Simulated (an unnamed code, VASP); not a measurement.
Two plane-wave programs on Ge2Sb2O

```
CELL_PARAMETERS angstrom
-2.05055 2.05055 7.14455
2.05055 -2.05055 7.14455
2.05055 2.05055 -7.14455
ATOMIC_POSITIONS crystal
Ge 0.41112 0.41112 0.00000
Ge 0.58888 0.58888 0.00000
Sb 0.75000 0.25000 0.50000
Sb 0.25000 0.75000 0.50000
O 0.00000 0.00000 0.00000
```

Change from the starting cell: species swapped into the LaCo2P2 type (I4/mmm, No. 139).

Alike in both runs: functional PBE; k mesh 6 × 6 × 6; occupations gaussian, width 0.1 eV; no spin polarisation.

The unnamed code relaxed the structure, and its values are those at the end. VASP's run is a single point on that final structure, the one shown.

```csv
,VASP,unnamed code
version,VASP 6.6.1,unnamed code
potentials or method,"VASP PAW PBE potentials, release 64 (Ge_d, Sb, O)","scalar-relativistic, plane waves, PAW"
plane-wave cutoff (eV),520,420
valence electrons in the cell,44,64
```

```csv
,VASP,unnamed code,unnamed code less VASP
gap on the k mesh at the Fermi level (eV),none,none,-
pressure (GPa),0.0,0.0,-0.01
rms of the force components (eV/Å),0.003,0.005,+0.0015
```

A gap of «none» marks a metal or a gap that the smearing closes. With one functional, cell and mesh, what is left measures potentials, basis and numerics. VASP's potentials hold 44 valence electrons a cell and the unnamed code's 64, so a difference there can come from the potentials and not from the codes.

The k mesh is coarse, so the values compare programs but aren't converged. Spin-orbit coupling is off throughout.

Time and hardware:

|  | unnamed code | VASP |
| --- | --- | --- |
| wall time | 110 s | not given |
| run on | 1 thread | 1 core |
| processor | Intel Xeon Platinum 8259CL (Skylake/Cascade Lake) | Intel Xeon Platinum 8259CL (Skylake/Cascade Lake) |
| launch command | `dft run input.yaml --threads 1 --pin off --max-ram 2560MiB --backend cpu --events-out ev --progress --plain --runs-dir out` | `mpirun -np 1 vasp_std > vasp.out` |

Each time is that of a single run on a shared host, so it is rough. The unnamed code's time covers its whole relaxation, of 16 steps. The unnamed code was a development build. These times show the scale of the cost.
